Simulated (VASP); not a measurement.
# GaP (R-3m) in VASP: single point with PBEsol

Aim: the single point of GaP with PBEsol.

Program: VASP 6.6.1. These are calculated values, not measurements. Logs are shortened: lines on timing, memory, paths and dates and some standing lists are left out, and cuts for length are marked.

### Step 1. The cell of the first run

Symmetry: R-3m, No. 166, trigonal system. The conventional cell has a = 3.830 Å, b = 3.830 Å, c = 19.076 Å, α = 90.00°, β = 90.00°, γ = 120.00°. Within 3.1 Å of Ga (site symmetry 3m) lie 3 P at 2.37 Å and 1 Ga at 2.45 Å. Within 2.9 Å of P (site symmetry 3m) lie 1 P at 2.21 Å and 3 Ga at 2.37 Å.

### Step 2. Single point, PBEsol

File INCAR:

```
  PREC = Accurate
  ENCUT = 520
  EDIFF = 1E-7
  ISMEAR = 0
  SIGMA = 0.05
  LREAL = F
  LASPH = T
  NELM = 100
  ALGO = Normal
  ISIF = 2
  LWAVE = F
  LCHARG = F
  GGA = PS
  NBANDS = 66
```

File KPOINTS:

```
Automatic mesh
0
Gamma
  8 8 2
```

File POSCAR:

```
GaP
1.0
   -3.8296334783      0.0000000000      0.0000000000
   -1.9148167392     -3.3165598794      0.0000000000
    0.0000000000      0.0000000000     19.0758891861
Ga P
6 6
Direct
    0.6666666667      0.6666666667      0.7691327722
    0.0000000000      1.0000000000      0.4357994389
    0.3333333333      0.3333333333      0.1024661056
    0.6666666667      0.6666666667      0.8975338944
    1.0000000000      1.0000000000      0.5642005611
    0.3333333333      0.3333333333      0.2308672278
    0.6666666667      0.6666666667      0.3911298548
    1.0000000000      1.0000000000      0.0577965214
    0.3333333333      0.3333333333      0.7244631881
    0.6666666667      0.6666666667      0.2755368119
    1.0000000000      1.0000000000      0.9422034786
    0.3333333333      0.3333333333      0.6088701452
```

Potentials or basis: VASP PAW PBE potentials, release 64 (Ga_d, P).

Command:

```
$ cat potpaw_PBE.64/Ga_d/POTCAR potpaw_PBE.64/P/POTCAR > POTCAR
$ mpirun -np 1 vasp_std > vasp.out
```

OUTCAR:

```text
PREC = Accurate
   ENCUT = 520
   EDIFF = 1E-7
   ISMEAR = 0
   LREAL = F
   LASPH = T
   NELM = 100
   ISIF = 2
   GGA = PS

 ion  position               nearest neighbor table
   1  0.667  0.667  0.769-   9 2.37   9 2.37   9 2.37   4 2.45
   2  0.000  0.000  0.436-   7 2.37   7 2.37   7 2.37   5 2.45
   3  0.333  0.333  0.102-   8 2.37   8 2.37   8 2.37   6 2.45
   4  0.667  0.667  0.898-  11 2.37  11 2.37  11 2.37   1 2.45
   5  0.000  0.000  0.564-  12 2.37  12 2.37  12 2.37   2 2.45
   6  0.333  0.333  0.231-  10 2.37  10 2.37  10 2.37   3 2.45
   7  0.667  0.667  0.391-  10 2.21   2 2.37   2 2.37   2 2.37
   8  0.000  0.000  0.058-  11 2.21   3 2.37   3 2.37   3 2.37
   9  0.333  0.333  0.724-  12 2.21   1 2.37   1 2.37   1 2.37
  10  0.667  0.667  0.276-   7 2.21   6 2.37   6 2.37   6 2.37
  11  0.000  0.000  0.942-   8 2.21   4 2.37   4 2.37   4 2.37
  12  0.333  0.333  0.609-   9 2.21   5 2.37   5 2.37   5 2.37

  LATTYP: Found a hexagonal cell.
 ALAT       =     3.8296334783
 C/A-ratio  =     4.9811265997

  Lattice vectors:

 A1 = (   1.9148167392,   3.3165598794,   0.0000000000)
 A2 = (  -3.8296334783,   0.0000000000,   0.0000000000)
 A3 = (   0.0000000000,   0.0000000000,  19.0758891861)

Analysis of symmetry for initial positions (statically):
=====================================================================
 Subroutine PRICEL returns following result:

  LATTYP: Found a trigonal (rhomboedric) cell.
 ALAT       =     6.7320776544
 COS(alpha) =     0.8381971405

  Lattice vectors:

 A1 = (   0.0000000002,   2.2110399197,  -6.3586297281)
 A2 = (   1.9148167388,  -1.1055199600,  -6.3586297300)
 A3 = (  -1.9148167390,  -1.1055199597,  -6.3586297281)

   3 primitive cells build up your supercell.

 Routine SETGRP: Setting up the symmetry group for a
 hexagonal supercell.

 Subroutine GETGRP returns: Found 12 space group operations
 (whereof 12 operations were pure point group operations)
 out of a pool of 24 trial point group operations.

The static configuration has the point symmetry D_3d.

Analysis of symmetry for dynamics (positions and initial velocities):
=====================================================================
 Subroutine PRICEL returns following result:

  LATTYP: Found a trigonal (rhomboedric) cell.
 ALAT       =     6.7320776544
 COS(alpha) =     0.8381971405

  Lattice vectors:

 A1 = (   0.0000000002,   2.2110399197,  -6.3586297281)
 A2 = (   1.9148167388,  -1.1055199600,  -6.3586297300)
 A3 = (  -1.9148167390,  -1.1055199597,  -6.3586297281)

   3 primitive cells build up your supercell.

 Routine SETGRP: Setting up the symmetry group for a
 hexagonal supercell.

 Subroutine GETGRP returns: Found 12 space group operations
 (whereof 12 operations were pure point group operations)
 out of a pool of 24 trial point group operations.

The dynamic configuration has the point symmetry D_3d.

 Subroutine INISYM returns: Found 12 space group operations
 (whereof 12 operations are pure point group operations),
 and found     3 'primitive' translations

----------------------------------------------------------------------------------------

                                     Primitive cell

  volume of cell :      80.7623

  direct lattice vectors                    reciprocal lattice vectors
     0.000000000  2.211039920 -6.358629728    -0.000000000  0.301517246 -0.052422196
     1.914816739 -1.105519960 -6.358629730     0.261121594 -0.150758623 -0.052422196
    -1.914816739 -1.105519960 -6.358629728    -0.261121595 -0.150758623 -0.052422196

  length of vectors
     6.732077654  6.732077656  6.732077654     0.306040416  0.306040416  0.306040416

  position of ions in fractional coordinates (direct lattice)
     0.564200561  0.564200561  0.564200561
     0.435799439  0.435799439  0.435799439
     0.942203478  0.942203478  0.942203479
     0.057796521  0.057796521  0.057796522

  ion indices of the primitive-cell ions
   primitive index   ion index
                 1           1
                 2           4
                 3           7
                 4          10

----------------------------------------------------------------------------------------

 KPOINTS: Automatic mesh

Automatic generation of k-mesh.
 Grid dimensions read from file:
 generate k-points for:    8    8    2

 Generating k-lattice:

  Cartesian coordinates                     Fractional coordinates (reciprocal lattice)
    -0.032640199  0.018844828  0.000000000     0.125000000  0.000000000  0.000000000
     0.000000000 -0.037689656  0.000000000     0.000000000  0.125000000  0.000000000
     0.000000000  0.000000000  0.026211098     0.000000000  0.000000000  0.500000000

  Length of vectors
     0.037689656  0.037689656  0.026211098

  Shift w.r.t. Gamma in fractional coordinates (k-lattice)
     0.000000000  0.000000000  0.000000000

 Subroutine IBZKPT returns following result:
 ===========================================

 Found     20 irreducible k-points:

 Following reciprocal coordinates:
            Coordinates               Weight
  0.000000  0.000000  0.000000      1.000000
  0.125000 -0.000000  0.000000      6.000000
  0.250000 -0.000000  0.000000      6.000000
  0.375000 -0.000000  0.000000      6.000000
  0.500000 -0.000000  0.000000      3.000000
  0.250000  0.125000  0.000000      6.000000
[... 12 lines left out ...]
  0.500000  0.250000  0.500000      6.000000
 -0.375000  0.250000  0.500000      6.000000
   k-points           NKPTS =     20   k-points in BZ     NKDIM =     20   number of bands    NBANDS=     66
   number of dos      NEDOS =    301   number of ions     NIONS =     12
   total plane-waves  NPLWV = 112896
   dimension x,y,z NGX =    28 NGY =   28 NGZ =  144
   dimension x,y,z NGXF=    56 NGYF=   56 NGZF=  288
   ions per type =               6   6
   NGX,Y,Z   is equivalent  to a cutoff of  12.15, 12.15, 12.55 a.u.
   NGXF,Y,Z  is equivalent  to a cutoff of  24.31, 24.31, 25.10 a.u.
 SYSTEM =  unknown system
   PREC   = accura    normal or accurate (medium, high low for compatibility)
   ISTART =      0    job   : 0-new  1-cont  2-samecut
   ICHARG =      2    charge: 1-file 2-atom 10-const
   ISPIN  =      1    spin polarized calculation?
   LNONCOLLINEAR =      F non collinear calculations
   LSORBIT =      F    spin-orbit coupling
   LASPH  =      T    aspherical Exc in radial PAW
   ENCUT  =  520.0 eV  38.22 Ry    6.18 a.u.   7.12  7.12 35.47*2*pi/ulx,y,z
   NELM   =    100;   NELMIN=  2; NELMDL= -5     # of ELM steps
   EDIFF  = 0.1E-06   stopping-criterion for ELM
   LREAL  =      F    real-space projection
   EDIFFG = 0.1E-05   stopping-criterion for IOM
   NSW    =      0    number of steps for IOM
   IBRION =     -1    ionic relax: 0-MD 1-quasi-New 2-CG
   NFREE  =      0    steps in history (QN), initial steepest desc. (CG)
   ISIF   =      2    stress and relaxation
   ISYM   =      2    0-nonsym 1-usesym 2-fastsym
   POTIM  = 0.5000    time-step for ionic-motion
   TEBEG  =    0.0;   TEEND  =   0.0 temperature during run
   PSTRESS=    0.0 pullay stress
   NELECT =     108.0000    total number of electrons
   NUPDOWN=      -1.0000    fix difference up-down
   EMIN   =  10.00;   EMAX   =-10.00  energy-range for DOS
   EFERMI =   0.00;   METHOD = LEGACY
   ISMEAR =     0;   SIGMA  =   0.05  broadening in eV -4-tet -1-fermi 0-gaus
   EFERMI_NEDOS =   21; number of points for ismear=-14 and -15
   IALGO  =     38    algorithm
   IMIX   =      4    mixing-type and parameters
     AMIX     =   0.40;   BMIX     =  1.00
     AMIX_MAG =   1.60;   BMIX_MAG =  1.00
  volume/ion in A,a.u.               =      20.19       136.25
  Fermi-wavevector in a.u.,A,eV,Ry     =   1.250565  2.363224 21.278312  1.563912
  Thomas-Fermi vector in A             =   2.384553
   LORBIT       =      0    0 simple, 1 ext, 2 COOP (PROOUT), +10 PAW based schemes
   GGA     = PS    functional components
   LHFCALC =     F    Hartree Fock is set to
   AEXX    =    0.0000 exact exchange contribution
   IVDW    =     0    specifies the selected vdW correction
   LEPSILON=     F    determine dielectric tensor
   LRPA    =     F    only Hartree local field effects (RPA)
 non-spin polarized calculation
 Gauss-broadening in eV      SIGMA  =   0.05
  energy-cutoff  :      520.00
  volume of cell :      242.29
 maximum number of plane-waves:      6564
   NGX = 15   NGY = 15   NGZ = 71

 number of electron     108.0000030 magnetization

 Free energy of the ion-electron system (eV)
  ---------------------------------------------------
  ext. energy  EPLUGINS =         0.00000000
  ---------------------------------------------------
  free energy    TOTEN  =       -57.99665815 eV

  energy without entropy =      -57.99665815  energy(sigma->0) =      -57.99665815

 E-fermi :   5.1601     XC(G=0): -10.0386

 val. band max:        4.9258420249   @ k =   0.0000   0.0000   0.0000
 cond. band min:       5.6137259246   @ k =   0.5000  -0.0000   0.0000
 fundamental gap:      0.6878838998
 Fermi energy:         5.1600587014

 k-point     1 :       0.0000    0.0000    0.0000
  band No.  band energies     occupation
      1      -9.9025      2.00000
      2      -9.9004      2.00000
      3      -9.9004      2.00000
      4      -9.7563      2.00000
      5      -9.7563      2.00000
      6      -9.7545      2.00000
[... 58 lines left out ...]
     65       8.7011      0.00000
     66       8.7012      0.00000

 k-point     2 :       0.1250   -0.0000    0.0000
  band No.  band energies     occupation
      1      -9.8987      2.00000
      2      -9.8960      2.00000
      3      -9.8959      2.00000
      4      -9.7787      2.00000
      5      -9.7766      2.00000
      6      -9.7682      2.00000
[... 1231 lines left out ...]
     65       9.7137      0.00000
     66       9.8542      0.00000

 k-point    20 :      -0.3750    0.2500    0.5000
  band No.  band energies     occupation
      1      -9.8814      2.00000
      2      -9.8772      2.00000
      3      -9.8772      2.00000
      4      -9.8595      2.00000
      5      -9.8561      2.00000
      6      -9.8561      2.00000
[... 58 lines left out ...]
     65       9.7015      0.00000
     66       9.7929      0.00000

------------------------ aborting loop because EDIFF is reached ----------------------------------------

  FORCE on cell =-STRESS in cart. coord.  units (eV):
  Direction    XX          YY          ZZ          XY          YZ          ZX
  --------------------------------------------------------------------------------------
  -------------------------------------------------------------------------------------
  Total       -0.0466527     -0.0466527     -0.1523807     -0.0000000      0.0000000     -0.0000000
  in kB       -0.3085015     -0.3085015     -1.0076526     -0.0000000      0.0000000     -0.0000000
  external PRESSURE =      -0.5415518 kB  Pullay stress =       0.0000000 kB

 VOLUME and BASIS-vectors are now :
 -----------------------------------------------------------------------------
  energy-cutoff  :      520.00
  volume of cell :      242.29
      direct lattice vectors                 reciprocal lattice vectors
    -3.829633478  0.000000000  0.000000000    -0.261121594  0.150758623  0.000000000
    -1.914816739 -3.316559879  0.000000000     0.000000000 -0.301517246  0.000000000
     0.000000000  0.000000000 19.075889186     0.000000000  0.000000000  0.052422196

 POSITION                                       TOTAL-FORCE (eV/Angst)
 -----------------------------------------------------------------------------------
     -3.82963     -2.21104     14.67189        -0.000000      0.000000      0.001155
      0.00000      0.00000      8.31326         0.000000      0.000000      0.001155
     -1.91482     -1.10552      1.95463         0.000000      0.000000      0.001155
     -3.82963     -2.21104     17.12126        -0.000000      0.000000     -0.001155
      0.00000      0.00000     10.76263        -0.000000      0.000000     -0.001155
     -1.91482     -1.10552      4.40400         0.000000     -0.000000     -0.001155
     -3.82963     -2.21104      7.46115        -0.000000      0.000000     -0.009834
      0.00000      0.00000      1.10252        -0.000000     -0.000000     -0.009834
     -1.91482     -1.10552     13.81978        -0.000000     -0.000000     -0.009834
     -3.82963     -2.21104      5.25611        -0.000000     -0.000000      0.009834
      0.00000      0.00000     17.97337        -0.000000     -0.000000      0.009834
     -1.91482     -1.10552     11.61474        -0.000000     -0.000000      0.009834
 -----------------------------------------------------------------------------------
    total drift:                               -0.000000     -0.000000      0.000000

  FREE ENERGIE OF THE ION-ELECTRON SYSTEM (eV)
  ---------------------------------------------------
  free  energy   TOTEN  =       -57.9966581501 eV

  energy  without entropy=      -57.9966581501  energy(sigma->0) =      -57.99665815
```

It took 8.5 min on 1 thread of Intel Xeon Platinum 8259CL at 2.50GHz (Skylake/Cascade Lake), shared host; peak memory 0.44 GiB.

What came out:

```
Free energy            : -57.9967 eV
Pressure               : -0.1 GPa
Largest force          : 0.010 eV/Å
Band gap on the k mesh : 0.69 eV
```

Forces in eV/Å, atoms in the order of the input:
```
Ga   0.000  0.000  0.001
Ga   0.000  0.000  0.001
Ga   0.000  0.000  0.001
Ga   0.000  0.000 -0.001
Ga   0.000  0.000 -0.001
Ga   0.000  0.000 -0.001
P    0.000  0.000 -0.010
P    0.000  0.000 -0.010
P    0.000  0.000 -0.010
P    0.000  0.000  0.010
P    0.000  0.000  0.010
P    0.000  0.000  0.010
```

Levels at points of the mesh, in eV from the valence-band top:
| k point | band 52 | band 53 | band 54 | band 55 | band 56 | band 57 |
| --- | --- | --- | --- | --- | --- | --- |
| (0.00, 0.00, 0.00) | -0.21 | 0.00 | 0.00 | 1.15 | 1.16 | 1.16 |
| (0.50, 0.00, 0.00) | -1.70 | -1.28 | -0.58 | 0.69 | 1.34 | 1.38 |
| (0.00, 0.00, 0.50) | -0.07 | -0.07 | -0.07 | 1.14 | 1.14 | 1.18 |
| (0.50, 0.00, 0.50) | -1.42 | -1.30 | -1.30 | 1.02 | 1.02 | 1.50 |

Caveat: semilocal functionals underestimate gaps, and a narrow one can read as zero; the PAW data sets were made with another functional, which shifts forces and pressure a little.
